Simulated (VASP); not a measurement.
# Fe in VASP: a series of runs, part 2 of 2

VASP 6.6.1. The steps go on from the part before.

## Step 4: Single point, PBEsol, collinear spin, ferromagnetic start

This run uses another cell than the first one: it holds 2 atoms, not 1.

INCAR reads:

```
SYSTEM = Fe
ALGO = Fast ; EDIFF = 1E-6
ENCUT = 520 ; GGA = PS
ISIF = 2 ; ISMEAR = 0
ISPIN = 2 ; LASPH = .True.
LCHARG = .False. ; LMAXMIX = 4
LORBIT = 11 ; LREAL = .False.
LWAVE = .False. ; MAGMOM = 1.37 1.37
NBANDS = 19 ; NELM = 150
PREC = Accurate ; SIGMA = 0.1
```

KPOINTS reads:

```
k-points
0
Gamma
  6 6 6
  0 0 0
```

POSCAR reads:

```
Fe
1.0
    1.2071091843      0.6969248125      3.9158452698
   -1.2071091843      0.6969248125      3.9158452698
    0.0000000000     -1.3938496250      3.9158452698
Fe
2
Direct
    0.2499777596      0.2499777596      0.2499777596
    0.7500222404      0.7500222404      0.7500222404
```

Command:

```
cat potpaw_PBE.64/Fe/POTCAR > POTCAR
mpirun -np 1 vasp_std > vasp.out
```

Wall time 3.4 min (1 thread of AMD EPYC 7R13, shared host); peak memory 0.18 GiB.

Results (log left out):

```yaml
Free_energy: -17.6809 eV
Pressure: -0.5 GPa
Largest_force: 0.005 eV/Å
Band_gap_on_the_k_mesh: zero (filled and empty bands overlap)
Net_moment: 0.00 μB per cell
Valence_electrons_inside_the_program's_atomic_spheres: Fe 7.59
```

Forces on the atoms (eV/Å):
```
Fe   0.000  0.000  0.005
Fe   0.000  0.000 -0.005
```

Stress tensor (GPa, compression positive):
```
-0.58  0.00  0.00
 0.00 -0.58  0.00
 0.00  0.00 -0.21
```

Levels at points of the mesh, in eV from the Fermi level:
Spin up:
```csv
k point,band 5,band 6,band 7,band 8,band 9,band 10,band 11,band 12
"(0.00, 0.00, 0.00)",-1.87,-1.87,-1.79,-0.18,-0.18,0.15,0.96,0.96
"(0.50, 0.00, 0.00)",-1.84,-1.84,-0.63,-0.62,0.99,0.99,3.97,3.98
"(0.50, 0.50, 0.00)",-1.89,0.03,0.90,0.92,0.96,1.22,1.23,3.21
"(0.50, 0.50, 0.50)",-1.56,-1.56,-1.56,-1.56,-0.06,-0.06,-0.06,-0.06
```
Spin down:
```tsv
k point	band 4	band 5	band 6	band 7	band 8	band 9	band 10	band 11	band 12	band 13
(0.00, 0.00, 0.00)	-1.95	-1.87	-1.87	-1.79	-0.18	-0.18	0.15	0.96	0.96	8.65
(0.50, 0.00, 0.00)	-3.50	-1.84	-1.84	-0.63	-0.62	0.99	0.99	3.97	3.98	10.74
(0.50, 0.50, 0.00)	-1.96	-1.89	0.03	0.91	0.92	0.96	1.22	1.23	3.21	8.52
(0.50, 0.50, 0.50)	-2.35	-1.56	-1.56	-1.56	-1.56	-0.06	-0.06	-0.06	-0.06	16.85
```

Caveat: the k points lie up to 0.51 Å⁻¹ apart, too coarse for converged energies and pressures of a metal; the PAW data sets were made with another functional, which shifts forces and pressure a little.

## Step 5: Single point, PBEsol

INCAR reads:

```
ALGO = Fast
EDIFF = 1E-7
ENCUT = 520
GGA = PS
ISIF = 2
ISMEAR = 0
LASPH = True
LCHARG = False
LREAL = False
LWAVE = False
NBANDS = 10
NELM = 60
PREC = Accurate
SIGMA = 0.1
```

KPOINTS reads:

```
k-points
0
Gamma
  28 28 28
```

POSCAR reads:

```
Fe
1.0
    0.0000000000      1.7025274223      1.7025274223
    1.7025274223      0.0000000000      1.7025274223
    1.7025274223      1.7025274223      0.0000000000
Fe
1
Direct
    0.5000000000      0.5000000000      0.5000000000
```

Potentials or basis: VASP PAW PBE potentials, release 64 (Fe).

Command:

```
cat potpaw_PBE.64/Fe/POTCAR > POTCAR
mpirun -np 1 vasp_std > vasp.out
```

OUTCAR:

```text
EDIFF = 1E-7
   ENCUT = 520
   GGA = PS
   ISIF = 2
   ISMEAR = 0
   LASPH = True
   LREAL = False
   NELM = 60
   PREC = Accurate

 ion  position               nearest neighbor table
   1  0.500  0.500  0.500-

  LATTYP: Found a face centered cubic cell.
 ALAT       =     3.4050548446

  Lattice vectors:

 A1 = (   0.0000000000,   1.7025274223,   1.7025274223)
 A2 = (   1.7025274223,   0.0000000000,   1.7025274223)
 A3 = (   1.7025274223,   1.7025274223,   0.0000000000)

Analysis of symmetry for initial positions (statically):
=====================================================================
 Subroutine PRICEL returns:
 Original cell was already a primitive cell.

 Routine SETGRP: Setting up the symmetry group for a
 face centered cubic supercell.

 Subroutine GETGRP returns: Found 48 space group operations
 (whereof 48 operations were pure point group operations)
 out of a pool of 48 trial point group operations.

The static configuration has the point symmetry O_h .

Analysis of symmetry for dynamics (positions and initial velocities):
=====================================================================
 Subroutine PRICEL returns:
 Original cell was already a primitive cell.

 Routine SETGRP: Setting up the symmetry group for a
 face centered cubic supercell.

 Subroutine GETGRP returns: Found 48 space group operations
 (whereof 48 operations were pure point group operations)
 out of a pool of 48 trial point group operations.

The dynamic configuration has the point symmetry O_h .

 Subroutine INISYM returns: Found 48 space group operations
 (whereof 48 operations are pure point group operations),
 and found     1 'primitive' translations

----------------------------------------------------------------------------------------

                                     Primitive cell

  volume of cell :       9.8699

  direct lattice vectors                    reciprocal lattice vectors
     0.000000000  1.702527422  1.702527422    -0.293681026  0.293681026  0.293681026
     1.702527422  0.000000000  1.702527422     0.293681026 -0.293681026  0.293681026
     1.702527422  1.702527422  0.000000000     0.293681026  0.293681026 -0.293681026

  length of vectors
     2.407737371  2.407737371  2.407737371     0.508670458  0.508670458  0.508670458

  position of ions in fractional coordinates (direct lattice)
     0.500000000  0.500000000  0.500000000

  ion indices of the primitive-cell ions
   primitive index   ion index
                 1           1

----------------------------------------------------------------------------------------

 KPOINTS: k-points

Automatic generation of k-mesh.
 Grid dimensions read from file:
 generate k-points for:   28   28   28

 Generating k-lattice:

  Cartesian coordinates                     Fractional coordinates (reciprocal lattice)
    -0.010488608  0.010488608  0.010488608     0.035714286  0.000000000  0.000000000
     0.010488608 -0.010488608  0.010488608     0.000000000  0.035714286  0.000000000
     0.010488608  0.010488608 -0.010488608     0.000000000  0.000000000  0.035714286

  Length of vectors
     0.018166802  0.018166802  0.018166802

  Shift w.r.t. Gamma in fractional coordinates (k-lattice)
     0.000000000  0.000000000  0.000000000

 Subroutine IBZKPT returns following result:
 ===========================================

 Found    624 irreducible k-points:

 Following reciprocal coordinates:
            Coordinates               Weight
  0.000000  0.000000  0.000000      1.000000
  0.035714  0.000000  0.000000      8.000000
  0.071429  0.000000  0.000000      8.000000
  0.107143  0.000000  0.000000      8.000000
  0.142857  0.000000  0.000000      8.000000
  0.178571  0.000000  0.000000      8.000000
[... 16 lines left out ...]
  0.285714  0.035714  0.000000     24.000000
  0.321429  0.035714  0.000000     24.000000
 [... further k-points ...]
   k-points           NKPTS =    624   k-points in BZ     NKDIM =    624   number of bands    NBANDS=     10
   number of dos      NEDOS =    301   number of ions     NIONS =      1
   total plane-waves  NPLWV =   5832
   dimension x,y,z NGX =    18 NGY =   18 NGZ =   18
   dimension x,y,z NGXF=    36 NGYF=   36 NGZF=   36
   ions per type =               1
   NGX,Y,Z   is equivalent  to a cutoff of  12.43, 12.43, 12.43 a.u.
   NGXF,Y,Z  is equivalent  to a cutoff of  24.86, 24.86, 24.86 a.u.
 SYSTEM =  unknown system
   PREC   = accura    normal or accurate (medium, high low for compatibility)
   ISTART =      0    job   : 0-new  1-cont  2-samecut
   ICHARG =      2    charge: 1-file 2-atom 10-const
   ISPIN  =      1    spin polarized calculation?
   LNONCOLLINEAR =      F non collinear calculations
   LSORBIT =      F    spin-orbit coupling
   LASPH  =      T    aspherical Exc in radial PAW
   ENCUT  =  520.0 eV  38.22 Ry    6.18 a.u.   4.48  4.48  4.48*2*pi/ulx,y,z
   NELM   =     60;   NELMIN=  2; NELMDL= -5     # of ELM steps
   EDIFF  = 0.1E-06   stopping-criterion for ELM
   LREAL  =      F    real-space projection
   EDIFFG = 0.1E-05   stopping-criterion for IOM
   NSW    =      0    number of steps for IOM
   IBRION =     -1    ionic relax: 0-MD 1-quasi-New 2-CG
   NFREE  =      0    steps in history (QN), initial steepest desc. (CG)
   ISIF   =      2    stress and relaxation
   ISYM   =      2    0-nonsym 1-usesym 2-fastsym
   POTIM  = 0.5000    time-step for ionic-motion
   TEBEG  =    0.0;   TEEND  =   0.0 temperature during run
   PSTRESS=    0.0 pullay stress
   NELECT =       8.0000    total number of electrons
   NUPDOWN=      -1.0000    fix difference up-down
   EMIN   =  10.00;   EMAX   =-10.00  energy-range for DOS
   EFERMI =   0.00;   METHOD = LEGACY
   ISMEAR =     0;   SIGMA  =   0.10  broadening in eV -4-tet -1-fermi 0-gaus
   EFERMI_NEDOS =   21; number of points for ismear=-14 and -15
   IALGO  =     68    algorithm
   IMIX   =      4    mixing-type and parameters
     AMIX     =   0.40;   BMIX     =  1.00
     AMIX_MAG =   1.60;   BMIX_MAG =  1.00
  volume/ion in A,a.u.               =       9.87        66.61
  Fermi-wavevector in a.u.,A,eV,Ry     =   1.526397  2.884471 31.700030  2.329886
  Thomas-Fermi vector in A             =   2.634436
   LORBIT       =      0    0 simple, 1 ext, 2 COOP (PROOUT), +10 PAW based schemes
   GGA     = PS    functional components
   LHFCALC =     F    Hartree Fock is set to
   AEXX    =    0.0000 exact exchange contribution
   IVDW    =     0    specifies the selected vdW correction
   LEPSILON=     F    determine dielectric tensor
   LRPA    =     F    only Hartree local field effects (RPA)
 non-spin polarized calculation
 RMM-DIIS sequential band-by-band and
 Gauss-broadening in eV      SIGMA  =   0.10
  energy-cutoff  :      520.00
  volume of cell :        9.87
 maximum number of plane-waves:       283
 NGX is ok and might be reduce to    18

 number of electron       8.0000003 magnetization

 Free energy of the ion-electron system (eV)
  ---------------------------------------------------
  ext. energy  EPLUGINS =         0.00000000
  ---------------------------------------------------
  free energy    TOTEN  =        -8.85617196 eV

  energy without entropy =       -8.84785670  energy(sigma->0) =       -8.85201433

 E-fermi :   7.0430     XC(G=0): -14.1412

 val. band max:        7.0403060245   @ k =   0.5000   0.3214   0.1071
 cond. band min:       7.0430965875   @ k =  -0.2500   0.1071   0.0357
 fundamental gap:      0.0027905630
 Fermi energy:         7.0430214750

 k-point     1 :       0.0000    0.0000    0.0000
  band No.  band energies     occupation
      1      -2.0350      2.00000
      2       5.3229      2.00000
      3       5.3229      2.00000
      4       5.3229      2.00000
      5       6.9765      1.65314
      6       6.9765      1.65314
      7      30.6726      0.00000
      8      36.4062      0.00000
      9      36.4062      0.00000
     10      36.4062      0.00000
[... 287 lines left out ...]
 k-point    24 :       0.3214    0.0357    0.0000
  band No.  band energies     occupation
      1       1.2294      2.00000
      2       4.9188      2.00000
      3       5.4802      2.00000
      4       5.5407      2.00000
      5       7.3478      0.00002
      6       7.5340      0.00000
      7      21.1906      0.00000
      8      30.3174      0.00000
      9      33.7559      0.00000
     10      36.3400      0.00000

 [... further k-points ...]

------------------------ aborting loop because EDIFF is reached ----------------------------------------

  FORCE on cell =-STRESS in cart. coord.  units (eV):
  Direction    XX          YY          ZZ          XY          YZ          ZX
  --------------------------------------------------------------------------------------
  -------------------------------------------------------------------------------------
  Total       -0.0273795     -0.0273795     -0.0273795      0.0000000     -0.0000000     -0.0000000
  in kB       -4.4445135     -4.4445135     -4.4445135      0.0000000     -0.0000000     -0.0000000
  external PRESSURE =      -4.4445135 kB  Pullay stress =       0.0000000 kB

 VOLUME and BASIS-vectors are now :
 -----------------------------------------------------------------------------
  energy-cutoff  :      520.00
  volume of cell :        9.87
      direct lattice vectors                 reciprocal lattice vectors
     0.000000000  1.702527422  1.702527422    -0.293681026  0.293681026  0.293681026
     1.702527422  0.000000000  1.702527422     0.293681026 -0.293681026  0.293681026
     1.702527422  1.702527422  0.000000000     0.293681026  0.293681026 -0.293681026

 POSITION                                       TOTAL-FORCE (eV/Angst)
 -----------------------------------------------------------------------------------
      1.70253      1.70253      1.70253         0.000000      0.000000      0.000000
 -----------------------------------------------------------------------------------
    total drift:                               -0.000000     -0.000000     -0.000000

  FREE ENERGIE OF THE ION-ELECTRON SYSTEM (eV)
  ---------------------------------------------------
  free  energy   TOTEN  =        -8.8561719630 eV

  energy  without entropy=       -8.8478567026  energy(sigma->0) =       -8.85201433
```

stdout:

```text
POSCAR found type information on POSCAR Fe
 POSCAR found :  1 types and       1 ions
 scaLAPACK will be used
 -----------------------------------------------------------------------------
|                                                                             |
|                                                                             |
|     You enforced a specific xc type in the INCAR file but a different       |
[... 18 lines left out ...]
WARNING in EDDRMM: call to ZHEGV failed, returncode =   6  3      8
WARNING in EDDRMM: call to ZHEGV failed, returncode =   6  3     10
WARNING in EDDRMM: call to ZHEGV failed, returncode =   6  3      9
WARNING in EDDRMM: call to ZHEGV failed, returncode =   8  4     10
WARNING in EDDRMM: call to ZHEGV failed, returncode =   8  4     10
WARNING in EDDRMM: call to ZHEGV failed, returncode =   6  3     10
WARNING in EDDRMM: call to ZHEGV failed, returncode =   8  4     10
```

Wall time 2.8 min (1 thread of AMD EPYC 7R13, shared host); peak memory 0.14 GiB.

What came out:

```
Free energy            : -8.8562 eV
Pressure               : -0.4 GPa
Band gap on the k mesh : zero (bands 4 and 5 overlap by 2.16 eV)
```

Caveat: the PAW data sets were made with another functional, which shifts forces and pressure a little; the run has no spin polarisation. Spin polarisation is off, so any magnetic state and its effect on volume and gap are missing.

## Step 6: Relaxation of cell and atoms, PBEsol

INCAR reads:

```
SYSTEM = Fe
ALGO     = Normal         ! electronic algorithm
EDIFF    = 1E-6           ! SCF threshold, eV
EDIFFG   = -0.01          ! ionic threshold
ENCUT    = 600            ! plane-wave cutoff, eV
GGA      = PS             ! functional
IBRION   = 2              ! ionic algorithm
ISIF     = 3              ! what is computed and relaxed
ISMEAR   = 0              ! smearing method
LASPH    = .TRUE.         ! aspherical terms in the spheres
LCHARG   = .FALSE.        ! write CHGCAR
LREAL    = .FALSE.        ! projectors in reciprocal space
LWAVE    = .FALSE.        ! write WAVECAR
NELM     = 100            ! most SCF steps
NSW      = 100            ! ionic steps
PREC     = Accurate       ! precision mode
SIGMA    = 0.1            ! smearing width, eV
```

KPOINTS reads:

```
k-points
0
G
  28 28 28
  0 0 0
```

POSCAR is that of step 5.

Potentials or basis: VASP PAW PBE potentials, release 64 (Fe).

Command:

```
cat potpaw_PBE.64/Fe/POTCAR > POTCAR
mpirun -np 1 vasp_std > vasp.out
```

Run time: 3.2 min. Hardware: 1 thread of AMD EPYC 7R13, shared host; peak memory 0.16 GiB.

Results (log left out):

| Quantity | Value |
| --- | --- |
| Free energy | -8.8558 eV |
| Relaxed volume | 9.85 Å³/atom |
| Relaxed cell | a = 2.406 Å, b = 2.406 Å, c = 2.406 Å, α = 60.00°, β = 60.00°, γ = 60.00° |
| Space group after relaxing (to 0.1 Å) | Fm-3m (No. 225) |
| Energy gained by relaxing | 0.0 meV/atom |
| Ionic steps | 3 |
| Pressure after relaxing | 0.0 GPa |
| Band gap on the k mesh | zero (bands 4 and 5 overlap by 2.16 eV) |

Final structure:
```yaml
crystal:
  lattice:
    - [0.00000, 1.70151, 1.70151]
    - [1.70151, 0.00000, 1.70151]
    - [1.70151, 1.70151, 0.00000]
  atoms:
    - { symbol: Fe, position: [0.50000, 0.50000, 0.50000] }
```

Levels at points of the mesh, in eV from the Fermi level:
| k point | band 1 | band 2 | band 3 | band 4 | band 5 | band 6 | band 7 | band 8 |
| --- | --- | --- | --- | --- | --- | --- | --- | --- |
| (0.00, 0.00, 0.00) | -9.09 | -1.72 | -1.72 | -1.72 | -0.07 | -0.07 | 23.64 | 29.39 |
| (0.50, 0.00, 0.00) | -5.09 | -1.82 | -1.82 | 0.17 | 1.06 | 1.06 | 8.71 | 22.19 |
| (0.50, 0.50, 0.00) | -5.22 | -4.44 | 1.04 | 1.36 | 1.36 | 3.34 | 12.17 | 16.63 |

Caveat: the PAW data sets were made with another functional, which shifts forces and pressure a little; the run has no spin polarisation.

## Step 7: Overview

```csv
task,spin,cell,k mesh,cutoff (eV),gap on the mesh (eV),pressure (GPa),relaxed volume (Å³/atom)
single point,off,"a = 2.408 Å, angles 60.0°, 1 atom, atomic positions A",8 × 8 × 8,520,none,-0.8,-
relaxation of cell and atoms,off,"relaxed from a = 2.409 Å, angles 60.0°, 1 atom, atomic positions A",8 × 8 × 8,600,none,0.1,9.84
single point,"collinear, ferromagnetic start","a = 4.157 Å, angles 33.8°, 2 atoms, atomic positions B",6 × 6 × 6,520,none,-0.5,-
single point,off,"a = 2.408 Å, angles 60.0°, 1 atom, atomic positions A",28 × 28 × 28,520,none,-0.4,-
relaxation of cell and atoms,off,"relaxed from a = 2.408 Å, angles 60.0°, 1 atom, atomic positions A",28 × 28 × 28,600,none,0.0,9.85
```

Alike in all rows: level PBEsol; potentials or basis VASP PAW PBE potentials, release 64 (Fe); smearing gaussian 0.1 eV.

Caveats: some runs use coarse meshes; the PAW data sets were made with another functional, which shifts forces and pressure a little.

Absolute energies hang on the potentials; compare differences alone.
